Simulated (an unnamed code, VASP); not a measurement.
# Two plane-wave programs on YbN

File INCAR:

```
ALGO     = Normal         # electronic algorithm
EDIFF    = 1E-6           # SCF threshold, eV
ENCUT    = 600            # plane-wave cutoff, eV
GGA      = PE             # functional
GGA_COMPAT= False        
ISIF     = 2              # what is computed and relaxed
ISMEAR   = -1             # smearing method
ISPIN    = 2              # spin polarisation
LASPH    = True           # aspherical terms in the spheres
LCHARG   = False          # write CHGCAR
LMAXMIX  = 6              # l up to which the mixer works
LORBIT   = 11             # projections on sites
LREAL    = False          # projectors in reciprocal space
LWAVE    = False          # write WAVECAR
MAGMOM   = 2.5 0          # initial moments
NBANDS   = 26             # bands
NELM     = 200            # most SCF steps
PREC     = Accurate       # precision mode
SIGMA    = 0.05           # smearing width, eV
```

Contents of KPOINTS:

```
k-points
0
Gamma
  9 9 9
```

File POSCAR:

```
YbN
1.0
    2.9096680100      0.0000000000      0.0000000000
    0.0000000000      2.9096680100      0.0000000000
    0.0000000000      0.0000000000      2.9096680100
Yb N
1 1
Direct
    0.0000000000      0.0000000000      0.0000000000
    0.5000000000      0.5000000000      0.5000000000
```

input.yaml

```yaml
crystal:
  lattice:
    - [2.90966801, 0.0, 0.0]
    - [0.0, 2.90966801, 0.0]
    - [0.0, 0.0, 2.90966801]
  atoms:
    - { symbol: Yb, position: [0.0, 0.0, 0.0], spin: 2.5 }
    - { symbol: "N", position: [0.5, 0.5, 0.5] }
hamiltonian:
  xc: pbe
  pseudopotentials: { kind: paw }
magnetization:
  spin_polarized: true
kpoints:
  mp_grid: { grid: [9, 9, 9] }
scf:
  occupations: { method: fermi_dirac, width: 0.05 }
output:
  forces: true
  stress: true
  eigenvalues: true
```

Alike in both runs: task single point; functional PBE; k mesh 9 × 9 × 9; occupations fermi-dirac, width 0.05 eV; collinear spin.

|  | VASP | unnamed code |
| --- | --- | --- |
| version | VASP 6.6.1 | unnamed code |
| potentials or method | VASP PAW PBE potentials, release 64 (Yb, N) | unnamed-code PAW |
| plane-wave cutoff (eV) | 600 | 420 |
| valence electrons in the cell | 29 | 29 |

VASP gave:

```
gap on the k mesh at the Fermi level (eV)                     : none
pressure (GPa)                                                : 9.1
net moment per atom (μB)                                      : 0.23
size of the moment on the site where the two differ most (μB) : 0.11
```

Task: Estimate the unnamed code's values.

Result: gap on the k mesh at the Fermi level (eV): none; pressure (GPa): 8.5; net moment per atom (μB): 0.23; size of the moment on the site where the two differ most (μB): 0.15.

Site moments also hang on the region over which each program counts them. A gap of «none» marks a metal or a gap that the smearing closes. With one functional, cell and mesh, what is left measures potentials, basis and numerics.

Spin-orbit coupling is off throughout.

Time and hardware:

|  | VASP | unnamed code |
| --- | --- | --- |
| wall time | not given | 3.2 s |
| run on | 1 core | 2 threads |
| processor | Intel Xeon 8259CL | Intel Xeon at 2.7 GHz |
| launch command | `mpirun -np 1 vasp_std > vasp.out` | `dft run input.yaml --threads 2 --pin off --max-ram 5120MiB --backend cpu --events-out ev --progress --plain --runs-dir out` |

Each time is that of a single run on a host shared with other jobs, which can slow it. A time includes anything else that the run computed. The unnamed code was a development build. These times show the scale of the cost.
